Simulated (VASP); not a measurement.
A run of VASP 6.6.1:

INCAR

```
PREC = Accurate ; ENCUT = 500
EDIFF = 1E-6 ; ISMEAR = -1
SIGMA = 0.1 ; LREAL = F
LASPH = T ; NELM = 200
ALGO = Normal ; ISIF = 2
LWAVE = F ; LCHARG = F
ISPIN = 2 ; MAGMOM = -3.45 3.45
LORBIT = 11 ; LMAXMIX = 4
GGA = PE ; NBANDS = 24
GGA_COMPAT = F
```

The input KPOINTS:

```
Automatic mesh
0
Gamma
  4 4 4
```

File POSCAR:

```
Mn
1.0
    3.0400000000      0.0000000000      0.0000000000
    0.0000000000      3.0400000000      0.0000000000
    0.0000000000      0.0000000000      3.0400000000
Mn
2
Direct
    0.0000000000      0.0000000000      0.0000000000
    0.5100000000      0.5100000000      0.5100000000
```

Potentials or basis: VASP PAW PBE potentials, release 64 (Mn_pv).

The run is started by

```console
$ cat potpaw_PBE.64/Mn_pv/POTCAR > POTCAR
$ mpirun -np 1 vasp_std > vasp.out
```

Hardware: 1 thread of AMD EPYC (Zen 3), on a shared host.

**Question.** Estimate the wall time of this run.

**Answer.** Wall time 18 s on 1 thread of AMD EPYC (Zen 3), on a shared host, peak memory 0.12 GiB. Counts: scf iterations 15, k points 13.
